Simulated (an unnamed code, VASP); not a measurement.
## One calculation of Be5Te, two programs

File INCAR:

```
PREC = Accurate ; ENCUT = 600
EDIFF = 1E-6 ; ISMEAR = 0
SIGMA = 0.2 ; LREAL = False
LASPH = True ; NELM = 100
ALGO = Normal ; ISIF = 3
LWAVE = False ; LCHARG = False
GGA = PE ; IBRION = 2
NSW = 36 ; EDIFFG = -0.08
```

KPOINTS

```
Automatic mesh
0
Gamma
  4 4 4
```

Contents of POSCAR:

```
Be5Te
1.0
    4.3987135300      0.0000000000      0.0000000000
   -2.1993567700      3.8093976600      0.0000000000
    0.0000000000      0.0000000000      4.2310881100
Be Te
5 1
Direct
    0.2156108100      0.0000000000      0.7060759000
    0.0000000000      0.2156108100      0.7060759000
    0.7843891900      0.7843891900      0.7060759000
    0.3333333300      0.6666666700      0.4585208500
    0.6666666700      0.3333333300      0.4585208500
    0.0000000000      0.0000000000      0.2640849800
```

Input for the unnamed code:

```yaml
crystal:
  lattice:
    - [4.39871353, 0.0, 0.0]
    - [-2.19935677, 3.80939766, 0.0]
    - [0.0, 0.0, 4.23108811]
  atoms:
    - { symbol: Be, position: [0.21561081, 0.0, 0.7060759] }
    - { symbol: Be, position: [0.0, 0.21561081, 0.7060759] }
    - { symbol: Be, position: [0.78438919, 0.78438919, 0.7060759] }
    - { symbol: Be, position: [0.33333333, 0.66666667, 0.45852085] }
    - { symbol: Be, position: [0.66666667, 0.33333333, 0.45852085] }
    - { symbol: Te, position: [0.0, 0.0, 0.26408498] }
basis:
  ecutwfc: 420
kpoints:
  mp_grid: { grid: [4, 4, 4] }
hamiltonian:
  xc: pbe
scf:
  occupations: { method: gaussian, width: 0.2 }
  lower_state_search: "off"
output:
  forces: true
  stress: true
  eigenvalues: true
relax:
  adjacent_minimum: "off"
  f_tol: 0.08
  max_steps: 16
  cell: { stress_tol: 0.8 }
```

Alike in both runs: task relaxation of cell and atoms; functional PBE; k mesh 4 × 4 × 4; occupations gaussian, width 0.2 eV; no spin polarisation.

|  | VASP | unnamed code |
| --- | --- | --- |
| version | VASP 6.6.1 | unnamed code |
| potentials or method | VASP PAW PBE potentials, release 64 (Be, Te), cutoff 600 eV | scalar-relativistic, plane waves, PAW |
| valence electrons in the cell | 16 | 26 |

```csv
,VASP,unnamed code,unnamed code less VASP
"gap on the k mesh at the Fermi level, each at its own relaxed structure (eV)",none,none,-
relaxed volume (Å³/atom),13.85,13.64,-0.219
relaxed cell length with the largest relative difference (Å),6.779,6.665,-0.1143
```

A gap of «none» marks a metal or a gap that the smearing closes. VASP's potentials hold 16 valence electrons a cell and the unnamed code's 26, so a difference there can come from the potentials and not from the codes.

The k mesh is coarse, so the values compare programs but aren't converged. Neither program's run includes spin-orbit coupling. Noted on VASP's run: the volume moved by over 15 %.

Time and hardware:

|  | unnamed code | VASP |
| --- | --- | --- |
| wall time | 74 s | not given |
| run on | 1 thread | 1 core |
| processor | Intel Xeon at 2.5 GHz (Skylake/Cascade Lake) | Intel Xeon 6975P-C (Granite Rapids) |
| launch command | `dft run input.yaml --threads 1 --pin off --max-ram 2560MiB --backend cpu --events-out ev --progress --plain --runs-dir out` | `mpirun -np 1 vasp_std > vasp.out` |

Each run was timed once on a host shared with other jobs, which can slow it. The unnamed code's time covers its whole relaxation, of 17 steps. The unnamed code was a development build.
